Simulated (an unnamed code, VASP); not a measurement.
**One calculation of Pt, two programs**

```
Pt
1.0
     0.00000    1.98643    1.98643
     1.98643    0.00000    1.98643
     1.98643    1.98643    0.00000
Pt
1
Direct
  0.00000 0.00000 0.00000
```

Alike in both runs: functional PBE; k mesh 18 × 18 × 18; occupations fermi-dirac, width 0.05 eV; non-collinear spin, spin-orbit coupling.

The unnamed code relaxed the structure, and its values are those at the end. VASP's run is a single point on that final structure, the one shown.

|  | VASP | unnamed code |
| --- | --- | --- |
| version | VASP 6.6.1 | unnamed code |
| potentials or method | VASP PAW PBE potentials, release 64 (Pt) | PAW with the unnamed code's default frozen-core files, fully relativistic files with spin-orbit coupling |
| plane-wave cutoff (eV) | 520 | 420 |
| valence electrons in the cell | 10 | 18 |

The unnamed code gave:

* pressure (GPa): 0.0

Estimate VASP's values.

pressure (GPa): -0.1.

With one functional, cell and mesh, what is left measures potentials, basis and numerics. VASP's potentials hold 10 valence electrons a cell and the unnamed code's 18, so a difference there can come from the potentials and not from the codes.

How long it took:

|  | unnamed code | VASP |
| --- | --- | --- |
| wall time | 12 s | not given |
| run on | 2 threads | 1 core |
| processor | AMD EPYC 7R43 (Zen 3) | Intel Xeon 6975P-C (Granite Rapids) |
| launch command | `dft run input.yaml --threads 2 --pin off --max-ram 5120MiB --backend cpu --events-out ev --progress --plain --runs-dir out` | `mpirun -np 1 vasp_ncl > vasp.out` |

Each time is that of a single run on a host shared with other jobs, which can slow it. The unnamed code's time covers its whole relaxation, of 4 steps. The unnamed code was a development build.
